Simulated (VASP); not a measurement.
A run of VASP 6.6.1:

File INCAR:

```
  PREC = Accurate
  ENCUT = 520
  EDIFF = 1E-7
  ISMEAR = 0
  SIGMA = 0.1
  LREAL = F
  LASPH = T
  NELM = 60
  ALGO = Normal
  ISIF = 2
  LWAVE = F
  LCHARG = T
  GGA = PE
  LELF = T
  LVHAR = T
  NBANDS = 24
```

KPOINTS

```
regular mesh
0
Gamma
  6 6 4
```

File POSCAR:

```
TiTeAs3
1.0
    4.6347561463      0.0000000000      0.0000000000
   -2.3173780732      4.0138165630      0.0000000000
    0.0000000000      0.0000000000      5.9473756719
Ti Te As
1 1 3
Direct
    0.3333333333      0.6666666667      0.5000000000
    0.6666666667      0.3333333333      0.0000000000
    0.0000000000      0.0000000000      0.7171573927
    0.0000000000      0.0000000000      0.2828426073
    0.6666666667      0.3333333333      0.5000000000
```

Potentials or basis: VASP PAW PBE potentials, release 64 (Ti_sv, Te, As).

Command:

```bash
$ cat potpaw_PBE.64/Ti_sv/POTCAR potpaw_PBE.64/Te/POTCAR potpaw_PBE.64/As/POTCAR > POTCAR
$ mpirun -np 1 vasp_std > vasp.out
```

Hardware: 1 thread of Oxide Virtual Turin-like Processor, with other jobs on the host.

Question: How long does it take, and how much memory?

Answer: It took 100 s on 1 thread of Oxide Virtual Turin-like Processor (shared host), peak memory 0.23 GiB. Counts: scf iterations 17, k points 21.
